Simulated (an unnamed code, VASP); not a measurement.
## CO2 in VASP and in the unnamed code

INCAR

```
PREC = Accurate
ENCUT = 600
EDIFF = 1E-6
ISMEAR = 0
SIGMA = 0.01
LREAL = F
LASPH = T
NELM = 60
ALGO = Normal
ISIF = 3
LWAVE = F
LCHARG = F
GGA = CA
IBRION = 2
NSW = 80
EDIFFG = -0.03
```

Contents of KPOINTS:

```
Automatic mesh
0
Gamma
  5 5 5
```

The input POSCAR:

```
CO2
1.0
    3.5161000000      0.0000000000      0.0000000000
    0.0000000000      3.5161000000      0.0000000000
    0.0000000000      0.0000000000      4.1043000000
C O
2 4
Direct
    0.0000000000      0.0000000000      0.0000000000
    0.5000000000      0.5000000000      0.5000000000
    0.2300000000      0.2300000000      0.0000000000
    0.2700000000      0.7300000000      0.5000000000
    0.7700000000      0.7700000000      0.0000000000
    0.7300000000      0.2700000000      0.5000000000
```

Input for the unnamed code:

```yaml
crystal:
  lattice:
    - [3.5161, 0.0, 0.0]
    - [0.0, 3.5161, 0.0]
    - [0.0, 0.0, 4.1043]
  atoms:
    - { symbol: C, position: [0.0, 0.0, 0.0] }
    - { symbol: C, position: [0.5, 0.5, 0.5] }
    - { symbol: O, position: [0.23, 0.23, 0.0] }
    - { symbol: O, position: [0.27, 0.73, 0.5] }
    - { symbol: O, position: [0.77, 0.77, 0.0] }
    - { symbol: O, position: [0.73, 0.27, 0.5] }
kpoints:
  mp_grid:
    grid: [5, 5, 5]
    shift: [0.0, 0.0, 0.0]
hamiltonian:
  xc: lda
  dispersion: none
scf:
  occupations:
    method: fixed
relax:
  f_tol: 0.03
  cell: {}
```

Alike in both runs: task relaxation of cell and atoms; functional LDA; k mesh 5 × 5 × 5; no spin polarisation.

```csv
,VASP,unnamed code
version,VASP 6.6.1,unnamed code
potentials or method,"VASP PAW LDA potentials, release 64 (C, O)","plane waves, PAW"
plane-wave cutoff (eV),600,420
occupations,"gaussian, width 0.01 eV",fixed
valence electrons in the cell,32,32
```

The unnamed code gave:

* relaxed volume (Å³/atom): 12.29
* relaxed cell length with the largest relative difference (Å): 4.109

Question: Which values does VASP return?

Answer: Relaxed volume (Å³/atom): 11.75; relaxed cell length with the largest relative difference (Å): 3.961.

LDA's correlation is that of Perdew and Zunger in VASP and of Perdew and Wang (1992) in the unnamed code.

Noted on VASP's run: the standard files for N, O and F lose accuracy on very short bonds; the volume moved by over 15 %.
